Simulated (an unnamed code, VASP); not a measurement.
**NiMoIrPdW: VASP beside the unnamed code**

```
CELL_PARAMETERS angstrom
2.74225 0.00000 0.00000
-1.37113 2.37485 0.00000
0.00000 0.00000 11.26440
ATOMIC_POSITIONS crystal
Ni 0.00000 0.00000 0.70917
Mo 0.66667 0.33333 0.29425
Pd 0.66667 0.33333 0.89901
Ir 0.00000 0.00000 0.10604
W 0.66667 0.33333 0.52921
```

Change from the starting cell: volume scaled by 0.98.

Alike in both runs: task single point; functional PBE; k mesh 8 × 8 × 2; occupations fermi-dirac, width 0.05 eV; collinear spin.

|  | VASP | unnamed code |
| --- | --- | --- |
| version | VASP 6.6.1 | unnamed code |
| potentials or method | VASP PAW PBE potentials, release 64 (Ni, Mo_sv, Pd, Ir, W_sv), cutoff 520 eV | all-electron LAPW, scalar-relativistic |

The unnamed code gave:

| Quantity | Value |
| --- | --- |
| gap on the k mesh at the Fermi level (eV) | none |
| pressure (GPa) | 5.0 |
| traceless stress, the component that is largest in VASP (GPa) | 0.05 |
| rms of the force components (eV/Å) | 0.165 |
| net moment per atom (μB) | 0.00 |

**Question.** What did VASP give for the same quantities?

**Answer.** gap on the k mesh at the Fermi level (eV): none; pressure (GPa): 5.5; traceless stress, the component that is largest in VASP (GPa): 0.04; rms of the force components (eV/Å): 0.174; net moment per atom (μB): 0.00.

Atom by atom the forces differ by 0.011 eV/Å (rms over components). A gap of «none» marks a metal or a gap that the smearing closes. The unnamed code ran all-electron here, and VASP with PAW potentials.

Spin-orbit coupling is off throughout. Noted on the unnamed code's run: the k mesh is thin for a metal, which can move the energy by tens of meV per atom.

Cost of the runs:

|  | VASP | unnamed code |
| --- | --- | --- |
| wall time | not given | 30 s |
| run on | 1 core | 8 threads |
| processor | Intel Xeon Platinum 8488C (Sapphire Rapids) | Intel Xeon Platinum 8488C (Sapphire Rapids) |
| launch command | `mpirun -np 1 vasp_std > vasp.out` | `dft run input.yaml --threads 8 --pin off --max-ram 24576MiB --backend cpu --events-out ev --progress --plain --runs-dir out` |

Each time is that of a single run on a shared host, so it is rough. A run may also have computed things that aren't shown. The unnamed code was a development build. These times show the scale of the cost.
